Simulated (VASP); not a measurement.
# Sc3AlP (Pm-3m) in VASP: further runs, part 2 of 2

VASP 6.6.1.

**3. Relaxation of cell and atoms, PBE**

This run uses another cell than the first one, of 22.89 Å³/atom.

INCAR reads:

```
PREC = Accurate ; ENCUT = 600
EDIFF = 1E-7 ; ISMEAR = 0
SIGMA = 0.1 ; LREAL = F
LASPH = T ; NELM = 100
ALGO = Normal ; ISIF = 3
LWAVE = F ; LCHARG = F
GGA = PE ; IBRION = 2
NSW = 100 ; EDIFFG = -0.01
```

KPOINTS reads:

```
regular mesh
0
Gamma
  8 8 8
```

POSCAR reads:

```
Sc3AlP
1.0
    4.8549514274      0.0000000000      0.0000000000
    0.0000000000      4.8549514274      0.0000000000
    0.0000000000      0.0000000000      4.8549514274
Sc Al P
3 1 1
Direct
    0.0000000000      0.5000000000      0.5000000000
    0.5000000000      0.0000000000      0.5000000000
    0.5000000000      0.5000000000      0.0000000000
    0.0000000000      0.0000000000      0.0000000000
    0.5000000000      0.5000000000      0.5000000000
```

Potentials or basis: VASP PAW PBE potentials, release 64 (Sc_sv, Al, P).

Command:

```bash
cat potpaw_PBE.64/Sc_sv/POTCAR potpaw_PBE.64/Al/POTCAR potpaw_PBE.64/P/POTCAR > POTCAR
mpirun -np 1 vasp_std > vasp.out
```

Run time: 2.5 min. Hardware: 1 thread of Intel Xeon 6975P-C (Granite Rapids), shared host; peak memory 0.32 GiB.

The run converged. Its results:

```yaml
Free_energy: -30.9413 eV
Relaxed_volume: 23.00 Å³/atom
Relaxed_cell: a = 4.863 Å, b = 4.863 Å, c = 4.863 Å, α = 90.00°, β = 90.00°, γ = 90.00°
Space_group_after_relaxing_to_0.1_Å: Pm-3m (No. 221)
Energy_gained_by_relaxing: 0.1 meV/atom
Ionic_steps: 3
Pressure_after_relaxing: 0.0 GPa
Band_gap_on_the_k_mesh: zero (an odd number of electrons rules out a gap without spin polarisation)
```

The path:
```csv
step,energy change (eV),largest force (eV/Å),pressure (GPa),volume (Å³)
1,0.0000,0.0000,0.37,114.43
2,-0.0005,0.0000,-0.18,115.30
3,-0.0006,0.0000,0.00,115.00
```

Final structure:
```
Sc Al P
1.0
     4.86296    0.00000    0.00000
     0.00000    4.86296    0.00000
     0.00000    0.00000    4.86296
Sc Al P
3 1 1
Direct
  0.00000 0.50000 0.50000
  0.50000 0.00000 0.50000
  0.50000 0.50000 0.00000
  0.00000 0.00000 0.00000
  0.50000 0.50000 0.50000
```

Levels at points of the mesh, in eV from the Fermi level:
```
           k point  band 17  band 18  band 19  band 20  band 21  band 22  band 23  band 24
(0.00, 0.00, 0.00)    -2.43    -0.64    -0.64    -0.64    -0.44    -0.44     1.70     1.70
(0.50, 0.00, 0.00)    -2.72    -2.36    -0.72    -0.72    -0.36     0.50     1.37     1.56
(0.50, 0.50, 0.00)    -3.05    -1.24    -1.24    -0.42     0.41     0.41     1.21     1.27
(0.50, 0.50, 0.50)    -4.04    -1.10    -1.10    -1.10     0.82     0.82     0.82     1.31
```

**4. Single point, PBE, collinear spin**

This run uses another cell than the first one, of 22.89 Å³/atom.

INCAR reads:

```
SYSTEM = Sc3AlP
PREC = Accurate ; ENCUT = 520
EDIFF = 1E-6 ; ISMEAR = 0
SIGMA = 0.1 ; LREAL = .False.
LASPH = .True. ; NELM = 150
ALGO = Normal ; ISIF = 2
LWAVE = .False. ; LCHARG = .False.
ISPIN = 2 ; MAGMOM = 1 1 1 0 0
LORBIT = 11 ; LMAXMIX = 4
GGA = PE ; NBANDS = 32
```

KPOINTS reads:

```
regular mesh
0
Gamma
  4 4 4
  0 0 0
```

POSCAR is that of step 3.

Potentials or basis: VASP PAW PBE potentials, release 64 (Sc_sv, Al, P).

Command:

```bash
cat potpaw_PBE.64/Sc_sv/POTCAR potpaw_PBE.64/Al/POTCAR potpaw_PBE.64/P/POTCAR > POTCAR
mpirun -np 1 vasp_std > vasp.out
```

OUTCAR:

```text
SYSTEM = Sc3AlP
   PREC = Accurate
   ENCUT = 520
   EDIFF = 1E-6
   ISMEAR = 0
   LREAL = .False.
   LASPH = .True.
   NELM = 150
   ISIF = 2
   ISPIN = 2
   LORBIT = 11
   GGA = PE

 ion  position               nearest neighbor table
   1  0.000  0.500  0.500-   5 2.43   5 2.43
   2  0.500  0.000  0.500-   5 2.43   5 2.43
   3  0.500  0.500  0.000-   5 2.43   5 2.43
   4  0.000  0.000  0.000-
   5  0.500  0.500  0.500-   1 2.43   2 2.43   3 2.43   3 2.43   2 2.43   1 2.43

  LATTYP: Found a simple cubic cell.
 ALAT       =     4.8549514274

  Lattice vectors:

 A1 = (   4.8549514274,   0.0000000000,   0.0000000000)
 A2 = (   0.0000000000,   4.8549514274,   0.0000000000)
 A3 = (   0.0000000000,   0.0000000000,   4.8549514274)

Analysis of symmetry for initial positions (statically):
=====================================================================
 Subroutine PRICEL returns:
 Original cell was already a primitive cell.

 Routine SETGRP: Setting up the symmetry group for a
 simple cubic supercell.

 Subroutine GETGRP returns: Found 48 space group operations
 (whereof 48 operations were pure point group operations)
 out of a pool of 48 trial point group operations.

The static configuration has the point symmetry O_h .

Analysis of symmetry for dynamics (positions and initial velocities):
=====================================================================
 Subroutine PRICEL returns:
 Original cell was already a primitive cell.

 Routine SETGRP: Setting up the symmetry group for a
 simple cubic supercell.

 Subroutine GETGRP returns: Found 48 space group operations
 (whereof 48 operations were pure point group operations)
 out of a pool of 48 trial point group operations.
[... 152 lines left out ...]
  free energy    TOTEN  =       -30.95335779 eV

  energy without entropy =      -30.93915722  energy(sigma->0) =      -30.94625750

 E-fermi :   4.2926     XC(G=0):  -9.6590

 val. band max:        4.2394067919   @ k =   0.2500   0.0000   0.0000
 cond. band min:       4.3167298349   @ k =   0.5000   0.2500   0.0000
 fundamental gap:      0.0773230430
 Fermi energy:         4.2926185906

 spin component 1

 k-point     1 :       0.0000    0.0000    0.0000
  band No.  band energies     occupation
      1     -45.2966      1.00000
      2     -45.2612      1.00000
      3     -45.2612      1.00000
      4     -24.0363      1.00000
      5     -24.0363      1.00000
      6     -24.0363      1.00000
[... 339 lines left out ...]
     31       7.6069      0.00000
     32       7.6069      0.00000
 Fermi energy:         4.2926185906

 spin component 2

 k-point     1 :       0.0000    0.0000    0.0000
  band No.  band energies     occupation
      1     -45.2963      1.00000
      2     -45.2610      1.00000
      3     -45.2610      1.00000
      4     -24.0360      1.00000
      5     -24.0360      1.00000
      6     -24.0360      1.00000
[... 339 lines left out ...]
     31       7.6073      0.00000
     32       7.6073      0.00000

------------------------ aborting loop because EDIFF is reached ----------------------------------------

  FORCE on cell =-STRESS in cart. coord.  units (eV):
  Direction    XX          YY          ZZ          XY          YZ          ZX
  --------------------------------------------------------------------------------------
  -------------------------------------------------------------------------------------
  Total        0.2374117      0.2374117      0.2374117     -0.0000000     -0.0000000     -0.0000000
  in kB        3.3239775      3.3239775      3.3239775     -0.0000000     -0.0000000     -0.0000000
  external PRESSURE =       3.3239775 kB  Pullay stress =       0.0000000 kB

 VOLUME and BASIS-vectors are now :
 -----------------------------------------------------------------------------
  energy-cutoff  :      520.00
  volume of cell :      114.43
      direct lattice vectors                 reciprocal lattice vectors
     4.854951427  0.000000000  0.000000000     0.205975284  0.000000000  0.000000000
     0.000000000  4.854951427  0.000000000     0.000000000  0.205975284  0.000000000
     0.000000000  0.000000000  4.854951427     0.000000000  0.000000000  0.205975284

 POSITION                                       TOTAL-FORCE (eV/Angst)
 -----------------------------------------------------------------------------------
      0.00000      2.42748      2.42748         0.000000      0.000000      0.000000
      2.42748      0.00000      2.42748         0.000000      0.000000      0.000000
      2.42748      2.42748      0.00000         0.000000      0.000000      0.000000
      0.00000      0.00000      0.00000         0.000000      0.000000      0.000000
      2.42748      2.42748      2.42748         0.000000      0.000000      0.000000
 -----------------------------------------------------------------------------------
    total drift:                                0.000000      0.000000      0.000000

  FREE ENERGIE OF THE ION-ELECTRON SYSTEM (eV)
  ---------------------------------------------------
  free  energy   TOTEN  =       -30.9533577909 eV

  energy  without entropy=      -30.9391572179  energy(sigma->0) =      -30.94625750

 total charge

# of ion       s       p       d       tot
------------------------------------------
    1        2.192   6.148   1.097   9.437
    2        2.192   6.148   1.097   9.437
    3        2.192   6.148   1.097   9.437
    4        0.416   0.304   0.000   0.720
    5        1.043   1.671   0.000   2.714
--------------------------------------------------
tot          8.034  20.420   3.292  31.746

 magnetization (x)

# of ion       s       p       d       tot
------------------------------------------
    1        0.000   0.000   0.000   0.000
    2        0.000   0.000   0.000   0.000
    3        0.000   0.000   0.000   0.000
    4       -0.000  -0.000   0.000  -0.000
    5       -0.000  -0.000   0.000  -0.000
--------------------------------------------------
tot         -0.000  -0.000   0.000   0.000
```

stdout:

```text
POSCAR found type information on POSCAR ScAlP
 POSCAR found :  3 types and       5 ions
 scaLAPACK will be used
 LDA part: xc-table for (Slater+PW92), standard interpolation
 POSCAR, INCAR and KPOINTS ok, starting setup
 FFT: planning ... GRIDC
 FFT: planning ... GRID_SOFT
 FFT: planning ... GRID
 WAVECAR not read
 entering main loop
```

Wall time 34 s (1 thread of Intel Xeon 6975P-C (Granite Rapids), shared host); peak memory 0.25 GiB.

What came out:

| Property | Result |
| --- | --- |
| Free energy | -30.9534 eV |
| Pressure | 0.3 GPa |
| Net moment | 0.00 μB per cell |
| Valence electrons inside the program's atomic spheres | Sc 9.44; Al 0.72; P 2.71 |

Levels at points of the mesh, in eV from the Fermi level:
Spin up:
```tsv
k point	band 17	band 18	band 19	band 20	band 21	band 22	band 23	band 24
(0.00, 0.00, 0.00)	-2.41	-0.63	-0.63	-0.63	-0.43	-0.43	1.72	1.72
(0.50, 0.00, 0.00)	-2.71	-2.34	-0.71	-0.71	-0.36	0.52	1.39	1.59
(0.50, 0.50, 0.00)	-3.04	-1.23	-1.23	-0.40	0.43	0.43	1.23	1.30
(0.50, 0.50, 0.50)	-4.02	-1.08	-1.08	-1.08	0.84	0.84	0.84	1.33
```
Spin down:
| k point | band 18 | band 19 | band 20 | band 21 | band 22 | band 23 |
| --- | --- | --- | --- | --- | --- | --- |
| (0.00, 0.00, 0.00) | -0.63 | -0.63 | -0.63 | -0.43 | -0.43 | 1.72 |
| (0.50, 0.00, 0.00) | -2.34 | -0.71 | -0.71 | -0.36 | 0.52 | 1.39 |
| (0.50, 0.50, 0.00) | -1.23 | -1.23 | -0.40 | 0.43 | 0.43 | 1.23 |
| (0.50, 0.50, 0.50) | -1.08 | -1.08 | -1.08 | 0.84 | 0.84 | 0.84 |

**5. The runs side by side**

| task | spin | cell | k mesh | cutoff (eV) | gap on the mesh (eV) | pressure (GPa) |
| --- | --- | --- | --- | --- | --- | --- |
| single point | off | a = 4.860 Å, 5 atoms | 8 × 8 × 8 | 520 | none | 0.1 |
| relaxation of cell and atoms | off | relaxed from a = 4.855 Å, 5 atoms | 8 × 8 × 8 | 600 | none | 0.0 |
| single point | collinear | a = 4.855 Å, 5 atoms | 4 × 4 × 4 | 520 | none | 0.3 |

Alike in all rows: level PBE; potentials or basis VASP PAW PBE potentials, release 64 (Sc_sv, Al, P); smearing gaussian 0.1 eV.

Total energies depend on the potentials used, so only differences within one code and one set of settings carry meaning.

The gap in the log of VASP goes by the Fermi energy; the results here count the filled bands.